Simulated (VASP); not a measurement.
Wanted: the native input for a VASP 6.6.1 run.

| Item | Value |
| --- | --- |
| Task | relaxation of cell and atoms |
| Functional | PBE |
| Potentials or basis | VASP PAW PBE potentials, release 64 (B) |
| Cutoff | 600 eV |
| k mesh | 10 × 6 × 1 |
| Occupations | gaussian, width 0.1 eV |
| Spin | no spin polarisation |
| Dipole correction | no |
| Further INCAR settings | ALGO = Normal; EDIFF = 1e-06; IBRION = 2; EDIFFG = -0.04; NSW = 90; ISIF = 3 |

The structure of B lies in POSCAR:

```
B
1.0
    1.6337298289      0.0000000000      0.0000000000
   -0.0007785624      2.8591608714      0.0000000000
   -0.4389510147     -0.2902560962     23.8001274036
B
12
Direct
    0.5857623634      0.7843495887      0.9413717564
    0.0779977994      0.2793450809      0.9051015548
    0.4128893695      0.6390447379      0.2800541214
    0.9038390267      0.1365535005      0.2446428199
    0.5232382467      0.7120739647      0.5624390740
    0.0307933897      0.2146422194      0.5987963826
    0.8789232635      0.6143893686      0.3818208120
    0.3864098707      0.1163457051      0.4177076244
    0.0421803738      0.0700242091      0.7644598799
    0.5340139085      0.5655981053      0.7291780954
    0.0670652839      0.6857673382      0.1048526228
    0.5568871042      0.1818661818      0.0695752562
```

These files were run (other wordings do the same):

INCAR

```
ALGO     = Normal         # electronic algorithm
EDIFF    = 1E-6           # SCF threshold, eV
EDIFFG   = -0.04          # ionic threshold
ENCUT    = 600            # plane-wave cutoff, eV
GGA      = PE             # functional
IBRION   = 2              # ionic algorithm
ISIF     = 3              # what is computed and relaxed
ISMEAR   = 0              # smearing method
LASPH    = T              # aspherical terms in the spheres
LCHARG   = F              # write CHGCAR
LREAL    = F              # projectors in reciprocal space
LWAVE    = F              # write WAVECAR
NELM     = 100            # most SCF steps
NSW      = 90             # ionic steps
PREC     = Accurate       # precision mode
SIGMA    = 0.1            # smearing width, eV
```

KPOINTS

```
k-points
0
Gamma
  10 6 1
```

Potentials or basis: VASP PAW PBE potentials, release 64 (B).

Run with:

```bash
$ cat potpaw_PBE.64/B/POTCAR > POTCAR
$ mpirun -np 1 vasp_std > vasp.out
```

Results of the run:

| Property | Result |
| --- | --- |
| Relaxed volume | 9.04 Å³/atom |
| Relaxed cell | a = 1.625 Å, b = 2.877 Å, c = 23.309 Å, α = 95.44°, β = 89.77°, γ = 90.00° |
| Space group after relaxing (to 0.1 Å) | P1 (No. 1) |
| Energy gained by relaxing | 11.0 meV/atom |
| Ionic steps | 31 |
| Pressure after relaxing | 0.1 GPa |
| Largest force after relaxing | 0.038 eV/Å |
| Band gap on the k mesh | zero (bands 18 and 19 overlap by 9.73 eV) |

Caveat: the k points lie up to 0.39 Å⁻¹ apart in the final cell, too coarse for converged energies and pressures of a metal.

Wall time 56 min on 1 thread of Intel Xeon 8259CL, with other jobs on the host, peak memory 0.25 GiB.
